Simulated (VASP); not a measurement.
# SrTiO3 (Pm-3m) in VASP: single point with PBEsol

Aim: the single point of SrTiO3 with PBEsol.

All numbers are computed with VASP 6.6.1; they aren't measurements. Logs are shortened: lines on timing, memory, paths and dates and some standing lists are left out, and cuts for length are marked.

## (1) The cell of the first run

Symmetry: Pm-3m, No. 221, cubic system. Conventional cell: a = 3.891 Å, b = 3.891 Å, c = 3.891 Å, α = 90.00°, β = 90.00°, γ = 90.00°. Sr (site symmetry m-3m) has 12 O at 2.75 Å and 8 Ti at 3.37 Å within 3.6 Å. Within 2.6 Å of Ti (site symmetry m-3m) lie 6 O at 1.95 Å. Within 2.6 Å of O (site symmetry 4/mmm) lie 2 Ti at 1.95 Å.

## (2) Single point, PBEsol

INCAR

```
PREC     = Accurate       # precision mode
ENCUT    = 600            # plane-wave cutoff, eV
EDIFF    = 1E-6           # SCF threshold, eV
ISMEAR   = 0              # smearing method
SIGMA    = 0.02           # smearing width, eV
LREAL    = False          # projectors in reciprocal space
LASPH    = True           # aspherical terms in the spheres
NELM     = 120            # most SCF steps
ALGO     = Normal         # electronic algorithm
ISIF     = 2              # what is computed and relaxed
LWAVE    = False          # write WAVECAR
LCHARG   = True           # write CHGCAR
GGA      = PS             # functional
LELF     = True           # ELF
LVHAR    = True         
NBANDS   = 28             # bands
GGA_COMPAT= False
```

KPOINTS

```
Automatic mesh
0
Gamma
  8 8 8
```

POSCAR

```
SrTiO3
1.0
    3.8914188394      0.0000000000      0.0000000000
    0.0000000000      3.8914188394      0.0000000000
    0.0000000000      0.0000000000      3.8914188394
Sr Ti O
1 1 3
Direct
    0.0000000000      0.0000000000      0.0000000000
    0.5000000000      0.5000000000      0.5000000000
    0.5000000000      0.0000000000      0.5000000000
    0.5000000000      0.5000000000      0.0000000000
    0.0000000000      0.5000000000      0.5000000000
```

Potentials or basis: VASP PAW PBE potentials, release 64 (Sr_sv, Ti_sv, O).

Run with:

```
$ cat potpaw_PBE.64/Sr_sv/POTCAR potpaw_PBE.64/Ti_sv/POTCAR potpaw_PBE.64/O/POTCAR > POTCAR
$ mpirun -np 1 vasp_std > vasp.out
```

OUTCAR:

```text
PREC = Accurate
   ENCUT = 600
   EDIFF = 1E-6
   ISMEAR = 0
   LREAL = False
   LASPH = True
   NELM = 120
   ISIF = 2
   GGA = PS

 ion  position               nearest neighbor table
   1  0.000  0.000  0.000-   3 2.75   4 2.75   5 2.75   3 2.75   5 2.75   4 2.75   5 2.75   5 2.75
                             3 2.75   4 2.75   3 2.75   4 2.75   2 3.37   2 3.37   2 3.37   2 3.37
   2  0.500  0.500  0.500-   3 1.95   4 1.95   5 1.95   4 1.95   3 1.95   5 1.95   1 3.37   1 3.37
                             1 3.37   1 3.37   1 3.37   1 3.37   1 3.37   1 3.37
   3  0.500  0.000  0.500-   2 1.95   2 1.95   1 2.75   1 2.75   1 2.75   1 2.75
   4  0.500  0.500  0.000-   2 1.95   2 1.95   1 2.75   1 2.75   1 2.75   1 2.75
   5  0.000  0.500  0.500-   2 1.95   2 1.95   1 2.75   1 2.75   1 2.75   1 2.75

  LATTYP: Found a simple cubic cell.
 ALAT       =     3.8914188394

  Lattice vectors:

 A1 = (   3.8914188394,   0.0000000000,   0.0000000000)
 A2 = (   0.0000000000,   3.8914188394,   0.0000000000)
 A3 = (   0.0000000000,   0.0000000000,   3.8914188394)

Analysis of symmetry for initial positions (statically):
=====================================================================
 Subroutine PRICEL returns:
 Original cell was already a primitive cell.

 Routine SETGRP: Setting up the symmetry group for a
 simple cubic supercell.

 Subroutine GETGRP returns: Found 48 space group operations
 (whereof 48 operations were pure point group operations)
 out of a pool of 48 trial point group operations.

The static configuration has the point symmetry O_h .

Analysis of symmetry for dynamics (positions and initial velocities):
=====================================================================
 Subroutine PRICEL returns:
 Original cell was already a primitive cell.

 Routine SETGRP: Setting up the symmetry group for a
 simple cubic supercell.

 Subroutine GETGRP returns: Found 48 space group operations
 (whereof 48 operations were pure point group operations)
 out of a pool of 48 trial point group operations.

The dynamic configuration has the point symmetry O_h .

 Subroutine INISYM returns: Found 48 space group operations
 (whereof 48 operations are pure point group operations),
 and found     1 'primitive' translations

----------------------------------------------------------------------------------------

                                     Primitive cell

  volume of cell :      58.9283

  direct lattice vectors                    reciprocal lattice vectors
     3.891418839  0.000000000  0.000000000     0.256975679  0.000000000  0.000000000
     0.000000000  3.891418839  0.000000000     0.000000000  0.256975679  0.000000000
     0.000000000  0.000000000  3.891418839     0.000000000  0.000000000  0.256975679

[... 96 lines left out ...]
   ISYM   =      2    0-nonsym 1-usesym 2-fastsym
   POTIM  = 0.5000    time-step for ionic-motion
   TEBEG  =    0.0;   TEEND  =   0.0 temperature during run
   PSTRESS=    0.0 pullay stress
   NELECT =      40.0000    total number of electrons
   NUPDOWN=      -1.0000    fix difference up-down
   EMIN   =  10.00;   EMAX   =-10.00  energy-range for DOS
   EFERMI =   0.00;   METHOD = LEGACY
   ISMEAR =     0;   SIGMA  =   0.02  broadening in eV -4-tet -1-fermi 0-gaus
   EFERMI_NEDOS =   21; number of points for ismear=-14 and -15
   IALGO  =     38    algorithm
   IMIX   =      4    mixing-type and parameters
     AMIX     =   0.40;   BMIX     =  1.00
     AMIX_MAG =   1.60;   BMIX_MAG =  1.00
  volume/ion in A,a.u.               =      11.79        79.53
  Fermi-wavevector in a.u.,A,eV,Ry     =   1.438755  2.718853 28.164277  2.070016
  Thomas-Fermi vector in A             =   2.557687
   LORBIT       =      0    0 simple, 1 ext, 2 COOP (PROOUT), +10 PAW based schemes
   GGA     = PS    functional components
   LHFCALC =     F    Hartree Fock is set to
   AEXX    =    0.0000 exact exchange contribution
   IVDW    =     0    specifies the selected vdW correction
   LEPSILON=     F    determine dielectric tensor
   LRPA    =     F    only Hartree local field effects (RPA)
 non-spin polarized calculation
 Gauss-broadening in eV      SIGMA  =   0.02
  energy-cutoff  :      600.00
  volume of cell :       58.93
 maximum number of plane-waves:      1996
 NGX is ok and might be reduce to    32

 number of electron      39.9999983 magnetization

 Free energy of the ion-electron system (eV)
  ---------------------------------------------------
  ext. energy  EPLUGINS =         0.00000000
  ---------------------------------------------------
  free energy    TOTEN  =       -42.02157689 eV

  energy without entropy =      -42.02157689  energy(sigma->0) =      -42.02157689

 E-fermi :   4.2880     XC(G=0): -11.5953

 val. band max:        4.1102282521   @ k =   0.5000   0.5000   0.5000
 cond. band min:       5.9305022092   @ k =   0.0000   0.0000   0.0000
 fundamental gap:      1.8202739570
 Fermi energy:         4.2879738874

 k-point     1 :       0.0000    0.0000    0.0000
  band No.  band energies     occupation
      1     -52.0467      2.00000
      2     -28.5027      2.00000
      3     -28.4162      2.00000
      4     -28.4162      2.00000
      5     -28.4162      2.00000
      6     -13.2878      2.00000
[... 733 lines left out ...]
     27      12.3615      0.00000
     28      12.8722      0.00000

 [... further k-points ...]

------------------------ aborting loop because EDIFF is reached ----------------------------------------

  FORCE on cell =-STRESS in cart. coord.  units (eV):
  Direction    XX          YY          ZZ          XY          YZ          ZX
  --------------------------------------------------------------------------------------
  -------------------------------------------------------------------------------------
  Total        0.1692600      0.1692600      0.1692600      0.0000000      0.0000000     -0.0000000
  in kB        4.6019415      4.6019415      4.6019415      0.0000000      0.0000000     -0.0000000
  external PRESSURE =       4.6019415 kB  Pullay stress =       0.0000000 kB

 VOLUME and BASIS-vectors are now :
 -----------------------------------------------------------------------------
  energy-cutoff  :      600.00
  volume of cell :       58.93
      direct lattice vectors                 reciprocal lattice vectors
     3.891418839  0.000000000  0.000000000     0.256975679  0.000000000  0.000000000
     0.000000000  3.891418839  0.000000000     0.000000000  0.256975679  0.000000000
     0.000000000  0.000000000  3.891418839     0.000000000  0.000000000  0.256975679

 POSITION                                       TOTAL-FORCE (eV/Angst)
 -----------------------------------------------------------------------------------
      0.00000      0.00000      0.00000         0.000000      0.000000      0.000000
      1.94571      1.94571      1.94571         0.000000      0.000000      0.000000
      1.94571      0.00000      1.94571         0.000000      0.000000      0.000000
      1.94571      1.94571      0.00000         0.000000      0.000000      0.000000
      0.00000      1.94571      1.94571         0.000000      0.000000      0.000000
 -----------------------------------------------------------------------------------
    total drift:                                0.000000     -0.000000     -0.000000

  FREE ENERGIE OF THE ION-ELECTRON SYSTEM (eV)
  ---------------------------------------------------
  free  energy   TOTEN  =       -42.0215768874 eV

  energy  without entropy=      -42.0215768874  energy(sigma->0) =      -42.02157689
```

OSZICAR:

```text
N       E                     dE             d eps       ncg     rms          rms(c)
DAV:   1     0.459542968107E+03    0.45954E+03   -0.23297E+04  1960   0.177E+03
DAV:   2    -0.193109069867E+01   -0.46147E+03   -0.44214E+03  2212   0.468E+02
DAV:   3    -0.493226717691E+02   -0.47392E+02   -0.47011E+02  2740   0.142E+02
DAV:   4    -0.515538826788E+02   -0.22312E+01   -0.22264E+01  2920   0.266E+01
DAV:   5    -0.516134265780E+02   -0.59544E-01   -0.59530E-01  2636   0.377E+00    0.272E+01
DAV:   6    -0.421056470863E+02    0.95078E+01   -0.49097E+01  2800   0.637E+01    0.154E+01
DAV:   7    -0.421099580152E+02   -0.43109E-02   -0.68981E+00  2556   0.197E+01    0.114E+01
DAV:   8    -0.421381689030E+02   -0.28211E-01   -0.16403E+00  2320   0.137E+01    0.325E+00
DAV:   9    -0.420317288768E+02    0.10644E+00   -0.40899E-01  2388   0.658E+00    0.118E+00
DAV:  10    -0.420290060869E+02    0.27228E-02   -0.10508E-01  2384   0.212E+00    0.823E-01
DAV:  11    -0.420216193822E+02    0.73867E-02   -0.28842E-02  2992   0.169E+00    0.165E-01
DAV:  12    -0.420216035834E+02    0.15799E-04   -0.19323E-03  2340   0.493E-01    0.121E-01
DAV:  13    -0.420215888080E+02    0.14775E-04   -0.76519E-04  2968   0.201E-01    0.616E-02
DAV:  14    -0.420215844163E+02    0.43917E-05   -0.53997E-05  2388   0.569E-02    0.313E-02
DAV:  15    -0.420215778944E+02    0.65219E-05   -0.16036E-05  2908   0.360E-02    0.180E-02
DAV:  16    -0.420215768649E+02    0.10294E-05   -0.13799E-05  2224   0.283E-02    0.233E-03
DAV:  17    -0.420215768874E+02   -0.22485E-07   -0.97451E-07  1284   0.997E-03
   1 F= -.42021577E+02 E0= -.42021577E+02  d E =-.329677E-38
```

stdout:

```text
POSCAR found type information on POSCAR SrTiO
 POSCAR found :  3 types and       5 ions
 scaLAPACK will be used
 -----------------------------------------------------------------------------
|                                                                             |
|                                                                             |
|     You enforced a specific xc type in the INCAR file but a different       |
|     I HOPE YOU KNOW WHAT YOU ARE DOING!                                     |
|                                                                             |
 -----------------------------------------------------------------------------

 LDA part: xc-table for (Slater+PW92), standard interpolation
 POSCAR, INCAR and KPOINTS ok, starting setup
 FFT: planning ... GRIDC
 FFT: planning ... GRID_SOFT
 FFT: planning ... GRID
 WAVECAR not read
 entering main loop
```

Run time: 94 s. Hardware: 1 thread of Intel Xeon (Emerald Rapids), shared host; peak memory 0.22 GiB.

What came out:

```
Free energy            : -42.0216 eV
Pressure               : 0.5 GPa
Band gap on the k mesh : 1.82 eV (least direct gap 2.17 eV)
```

Caveat: the PAW data sets were made with another functional, which shifts forces and pressure a little. A k mesh can miss the band edges.
